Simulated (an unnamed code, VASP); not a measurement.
# Two plane-wave programs on ThTe

```
Te Th
1.0
     4.88487    0.00000    0.00000
     2.44244   -6.05859    0.00000
     0.00000    0.00000   -4.43722
Te Th
2 2
Direct
  0.07450 0.85100 0.75000
  0.92550 0.14900 0.25000
  0.35900 0.28200 0.75000
  0.64100 0.71800 0.25000
```

Alike in both runs: task single point; functional PBE0; k mesh 3 × 3 × 3; occupations gaussian, width 0.2294 eV; no spin polarisation.

```csv
,VASP,unnamed code
version,VASP 6.6.1,unnamed code
potentials or method,"VASP PAW PBE potentials, release 64 (Te, Th)",PAW plane waves
plane-wave cutoff (eV),400,420
valence electrons in the cell,36,56
```

VASP gave:

| Property | Result |
| --- | --- |
| pressure (GPa) | -4.2 |
| traceless stress, the component that is largest in VASP (GPa) | -11.50 |
| rms of the force components (eV/Å) | 1.619 |

Question: Estimate the unnamed code's values.

Answer: Pressure (GPa): -3.9; traceless stress, the component that is largest in VASP (GPa): -11.65; rms of the force components (eV/Å): 1.647.

Atom by atom the forces differ by 0.030 eV/Å (rms over components). VASP's potentials hold 36 valence electrons a cell and the unnamed code's 56, so a difference there can come from the potentials and not from the codes. The unnamed code's warnings: filled band counts differ across k points, stress exchange threshold loose, stress scf threshold loose.

The k mesh is coarse, so the values compare programs but aren't converged. Neither program's run includes spin-orbit coupling.
